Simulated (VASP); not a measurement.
# ZrSeS (P3m1) in VASP: notebook

ZrSeS is run at these levels: LDA; tasks: single point.

Everything below comes from runs of VASP 6.6.1. Logs are shortened: lines on timing, memory, paths and dates and some standing lists are left out, and cuts for length are marked.

**1. The cell of the first run**

It takes space group P3m1 (No. 156, trigonal). The conventional cell has a = 3.750 Å, b = 3.750 Å, c = 6.235 Å, α = 90.00°, β = 90.00°, γ = 120.00°. Zr (site symmetry 3m) has 3 S at 2.57 Å and 3 Se at 2.70 Å within 3.4 Å. Se (site symmetry 3m) has 3 Zr at 2.70 Å and 6 S at 3.70 to 3.89 Å and 6 Se at 3.75 Å within 3.9 Å. S (site symmetry 3m) has 3 Zr at 2.57 Å within 3.4 Å.

**2. Single point, LDA**

File INCAR:

```
SYSTEM = ZrSeS
ALGO = Normal ; EDIFF = 1E-6
ENCUT = 500 ; GGA_COMPAT = .False.
ISIF = 2 ; ISMEAR = 0
LASPH = .True. ; LCHARG = .True.
LELF = .True. ; LREAL = .False.
LVHAR = .True. ; LWAVE = .False.
NBANDS = 19 ; NELM = 120
PREC = Accurate ; SIGMA = 0.05
```

File KPOINTS:

```
k-points
0
Gamma
  12 12 6
  0 0 0
```

File POSCAR:

```
ZrSeS
1.0
    3.7500238339      0.0000000000      0.0000000000
   -1.8750119169      3.2476159049      0.0000000000
    0.0000000000      0.0000000000      6.2348208942
Zr Se S
1 1 1
Direct
    0.6666666667      0.3333333333      0.0125095500
    0.3333333333      0.6666666667      0.7533784300
    0.0000000000      0.0000000000      0.2341120300
```

Potentials or basis: VASP PAW LDA potentials, release 64 (Zr_sv, Se, S).

Run with:

```
$ cat potpaw_LDA.64/Zr_sv/POTCAR potpaw_LDA.64/Se/POTCAR potpaw_LDA.64/S/POTCAR > POTCAR
$ mpirun -np 1 vasp_std > vasp.out
```

OUTCAR:

```text
SYSTEM = ZrSeS
   EDIFF = 1E-6
   ENCUT = 500
   ISIF = 2
   ISMEAR = 0
   LASPH = .True.
   LREAL = .False.
   NELM = 120
   PREC = Accurate

 ion  position               nearest neighbor table
   1  0.667  0.333  0.013-   3 2.57   3 2.57   3 2.57   2 2.70   2 2.70   2 2.70
   2  0.333  0.667  0.753-   1 2.70   1 2.70   1 2.70
   3  0.000  0.000  0.234-   1 2.57   1 2.57   1 2.57

  LATTYP: Found a hexagonal cell.
 ALAT       =     3.7500238339
 C/A-ratio  =     1.6626083381

  Lattice vectors:

 A1 = (   3.7500238339,   0.0000000000,   0.0000000000)
 A2 = (  -1.8750119169,   3.2476159049,   0.0000000000)
 A3 = (   0.0000000000,   0.0000000000,   6.2348208942)

Analysis of symmetry for initial positions (statically):
=====================================================================
 Subroutine PRICEL returns:
 Original cell was already a primitive cell.

 Routine SETGRP: Setting up the symmetry group for a
 hexagonal supercell.

 Subroutine GETGRP returns: Found  6 space group operations
 (whereof  6 operations were pure point group operations)
 out of a pool of 24 trial point group operations.

The static configuration has the point symmetry C_3v.

Analysis of symmetry for dynamics (positions and initial velocities):
=====================================================================
 Subroutine PRICEL returns:
 Original cell was already a primitive cell.

 Routine SETGRP: Setting up the symmetry group for a
 hexagonal supercell.

 Subroutine GETGRP returns: Found  6 space group operations
 (whereof  6 operations were pure point group operations)
 out of a pool of 24 trial point group operations.

The dynamic configuration has the point symmetry C_3v.

 Subroutine INISYM returns: Found  6 space group operations
 (whereof  6 operations are pure point group operations),
 and found     1 'primitive' translations

----------------------------------------------------------------------------------------

                                     Primitive cell

[... 77 lines left out ...]
   dimension x,y,z NGX =    28 NGY =   28 NGZ =   48
   dimension x,y,z NGXF=    56 NGYF=   56 NGZF=   96
   ions per type =               1   1   1
   NGX,Y,Z   is equivalent  to a cutoff of  12.41, 12.41, 12.80 a.u.
   NGXF,Y,Z  is equivalent  to a cutoff of  24.83, 24.83, 25.60 a.u.
 SYSTEM =  ZrSeS
   PREC   = accura    normal or accurate (medium, high low for compatibility)
   ISTART =      0    job   : 0-new  1-cont  2-samecut
   ICHARG =      2    charge: 1-file 2-atom 10-const
   ISPIN  =      1    spin polarized calculation?
   LNONCOLLINEAR =      F non collinear calculations
   LSORBIT =      F    spin-orbit coupling
   LASPH  =      T    aspherical Exc in radial PAW
   ENCUT  =  500.0 eV  36.75 Ry    6.06 a.u.   6.84  6.84 11.37*2*pi/ulx,y,z
   NELM   =    120;   NELMIN=  2; NELMDL= -5     # of ELM steps
   EDIFF  = 0.1E-05   stopping-criterion for ELM
   LREAL  =      F    real-space projection
   EDIFFG = 0.1E-04   stopping-criterion for IOM
   NSW    =      0    number of steps for IOM
   IBRION =     -1    ionic relax: 0-MD 1-quasi-New 2-CG
   NFREE  =      0    steps in history (QN), initial steepest desc. (CG)
   ISIF   =      2    stress and relaxation
   ISYM   =      2    0-nonsym 1-usesym 2-fastsym
   POTIM  = 0.5000    time-step for ionic-motion
   TEBEG  =    0.0;   TEEND  =   0.0 temperature during run
   PSTRESS=    0.0 pullay stress
   NELECT =      24.0000    total number of electrons
   NUPDOWN=      -1.0000    fix difference up-down
   EMIN   =  10.00;   EMAX   =-10.00  energy-range for DOS
   EFERMI =   0.00;   METHOD = LEGACY
   ISMEAR =     0;   SIGMA  =   0.05  broadening in eV -4-tet -1-fermi 0-gaus
   EFERMI_NEDOS =   21; number of points for ismear=-14 and -15
   IALGO  =     38    algorithm
   IMIX   =      4    mixing-type and parameters
     AMIX     =   0.40;   BMIX     =  1.00
     AMIX_MAG =   1.60;   BMIX_MAG =  1.00
  volume/ion in A,a.u.               =      25.31       170.80
  Fermi-wavevector in a.u.,A,eV,Ry     =   1.115161  2.107349 16.919997  1.243585
  Thomas-Fermi vector in A             =   2.251763
   LORBIT       =      0    0 simple, 1 ext, 2 COOP (PROOUT), +10 PAW based schemes
   GGA     = CA    functional components
   LHFCALC =     F    Hartree Fock is set to
   AEXX    =    0.0000 exact exchange contribution
   IVDW    =     0    specifies the selected vdW correction
   LEPSILON=     F    determine dielectric tensor
   LRPA    =     F    only Hartree local field effects (RPA)
 non-spin polarized calculation
 Gauss-broadening in eV      SIGMA  =   0.05
  energy-cutoff  :      500.00
  volume of cell :       75.93
 maximum number of plane-waves:      1944
   NGX = 13   NGY = 13   NGZ = 23

 number of electron      24.0000001 magnetization

 Free energy of the ion-electron system (eV)
  ---------------------------------------------------
  ext. energy  EPLUGINS =         0.00000000
  ---------------------------------------------------
  free energy    TOTEN  =       -22.43834020 eV

  energy without entropy =      -22.43834020  energy(sigma->0) =      -22.43834020

 E-fermi :   4.1689     XC(G=0):  -9.6126

 val. band max:        3.9112354075   @ k =   0.0000   0.0000   0.0000
 cond. band min:       4.4920514300   @ k =   0.5000  -0.0000   0.5000
 fundamental gap:      0.5808160224
 Fermi energy:         4.1689088376

 k-point     1 :       0.0000    0.0000    0.0000
  band No.  band energies     occupation
      1     -45.0944      2.00000
      2     -23.2966      2.00000
      3     -23.1778      2.00000
      4     -23.1778      2.00000
      5      -8.9810      2.00000
      6      -7.7190      2.00000
[... 505 lines left out ...]
      6      -7.7985      2.00000
[... 11 lines left out ...]
     18      10.1240      0.00000
     19      10.9352      0.00000

 [... further k-points ...]
[... 5 lines left out ...]
  --------------------------------------------------------------------------------------
  -------------------------------------------------------------------------------------
  Total       -2.2896481     -2.2896481     -1.5085764     -0.0000000      0.0000000      0.0000000
  in kB      -48.3121813    -48.3121813    -31.8313619     -0.0000000      0.0000000      0.0000000
  external PRESSURE =     -42.8185748 kB  Pullay stress =       0.0000000 kB

 VOLUME and BASIS-vectors are now :
 -----------------------------------------------------------------------------
  energy-cutoff  :      500.00
  volume of cell :       75.93
      direct lattice vectors                 reciprocal lattice vectors
     3.750023834  0.000000000  0.000000000     0.266664972  0.153959093  0.000000000
    -1.875011917  3.247615905  0.000000000     0.000000000  0.307918187  0.000000000
     0.000000000  0.000000000  6.234820894     0.000000000  0.000000000  0.160389531

 POSITION                                       TOTAL-FORCE (eV/Angst)
 -----------------------------------------------------------------------------------
      1.87501      1.08254      0.07799        -0.000000      0.000000      0.097652
     -0.00000      2.16508      4.69718         0.000000     -0.000000      0.213018
      0.00000      0.00000      1.45965         0.000000     -0.000000     -0.310670
 -----------------------------------------------------------------------------------
    total drift:                               -0.000000      0.000000      0.000209

  FREE ENERGIE OF THE ION-ELECTRON SYSTEM (eV)
  ---------------------------------------------------
  free  energy   TOTEN  =       -22.4383402008 eV

  energy  without entropy=      -22.4383402008  energy(sigma->0) =      -22.43834020
```

OSZICAR:

```text
N       E                     dE             d eps       ncg     rms          rms(c)
DAV:   1     0.161633916365E+03    0.16163E+03   -0.11499E+04  3800   0.110E+03
DAV:   2    -0.124293141212E+02   -0.17406E+03   -0.17049E+03  4781   0.281E+02
DAV:   3    -0.240830397503E+02   -0.11654E+02   -0.11598E+02  6533   0.614E+01
DAV:   4    -0.243684217645E+02   -0.28538E+00   -0.28464E+00  5184   0.913E+00
DAV:   5    -0.243810693280E+02   -0.12648E-01   -0.12644E-01  5632   0.146E+00    0.145E+01
DAV:   6    -0.225338295555E+02    0.18472E+01   -0.58694E+00  4092   0.131E+01    0.642E+00
DAV:   7    -0.224524061436E+02    0.81423E-01   -0.45477E-01  4723   0.374E+00    0.325E+00
DAV:   8    -0.224395205329E+02    0.12886E-01   -0.90185E-02  4835   0.163E+00    0.458E-01
DAV:   9    -0.224383712599E+02    0.11493E-02   -0.95159E-03  4301   0.644E-01    0.368E-01
DAV:  10    -0.224383791109E+02   -0.78510E-05   -0.13353E-03  4531   0.257E-01    0.179E-01
DAV:  11    -0.224383383309E+02    0.40780E-04   -0.94134E-05  4566   0.661E-02    0.449E-02
DAV:  12    -0.224383405420E+02   -0.22112E-05   -0.26046E-05  4519   0.301E-02    0.176E-02
DAV:  13    -0.224383402008E+02    0.34127E-06   -0.12057E-06  3284   0.661E-03
   1 F= -.22438340E+02 E0= -.22438340E+02  d E =-.192170E-15
```

Wall time 2.2 min (1 thread of Intel Xeon (Emerald Rapids), shared host); peak memory 0.27 GiB.

What came out:

```yaml
Free_energy: -22.4383 eV
Pressure: -4.3 GPa
Largest_force: 0.311 eV/Å
Band_gap_on_the_k_mesh: 0.58 eV (least direct gap 1.17 eV)
```

Forces in eV/Å, atoms in the order of the input:
```
Zr   0.000  0.000  0.098
Se   0.000  0.000  0.213
S    0.000  0.000 -0.311
```

Caveat: the cell stands under tension; semilocal functionals underestimate gaps, and a narrow one can read as zero.

**3. Single point, LDA**

File INCAR:

```
SYSTEM = ZrSeS
PREC = Accurate ; ENCUT = 500
EDIFF = 1E-6 ; ISMEAR = 0
SIGMA = 0.05 ; LREAL = .False.
LASPH = .True. ; NELM = 120
ALGO = Normal ; ISIF = 2
LWAVE = .False. ; LCHARG = .True.
GGA = CA ; LELF = .True.
LVHAR = .True. ; NBANDS = 19
GGA_COMPAT = .False.
```

File KPOINTS:

```
regular mesh
0
Gamma
  12 12 6
  0 0 0
```

POSCAR is that of step 2.

Potentials or basis: VASP PAW LDA potentials, release 64 (Zr_sv, Se, S).

Run with:

```
$ cat potpaw_LDA.64/Zr_sv/POTCAR potpaw_LDA.64/Se/POTCAR potpaw_LDA.64/S/POTCAR > POTCAR
$ mpirun -np 1 vasp_std > vasp.out
```

It took 2.2 min on 1 thread of Intel Xeon (Emerald Rapids), shared host; peak memory 0.27 GiB.

The run converged. Its results:

```
Free energy            : -22.4383 eV
Pressure               : -4.3 GPa
Largest force          : 0.311 eV/Å
Band gap on the k mesh : 0.58 eV (least direct gap 1.17 eV)
```

Forces in eV/Å, atoms in the order of the input:
```
Zr   0.000  0.000  0.098
Se   0.000  0.000  0.213
S    0.000  0.000 -0.311
```

Stress tensor (GPa, compression positive):
```
-4.83  0.00  0.00
 0.00 -4.83  0.00
 0.00  0.00 -3.18
```

Levels at points of the mesh, in eV from the valence-band top:
| k point | band 10 | band 11 | band 12 | band 13 | band 14 | band 15 |
| --- | --- | --- | --- | --- | --- | --- |
| (0.00, 0.00, 0.00) | -0.22 | 0.00 | 0.00 | 1.17 | 1.17 | 1.86 |
| (0.50, 0.00, 0.00) | -2.63 | -1.87 | -1.17 | 0.75 | 2.72 | 2.99 |
| (0.00, 0.00, 0.50) | -1.86 | -0.10 | -0.10 | 1.15 | 1.15 | 2.19 |
| (0.50, 0.00, 0.50) | -2.45 | -1.02 | -0.98 | 0.58 | 2.71 | 2.97 |

Caveat: the cell stands under tension; semilocal functionals underestimate gaps, and a narrow one can read as zero. A k mesh can miss the band edges.
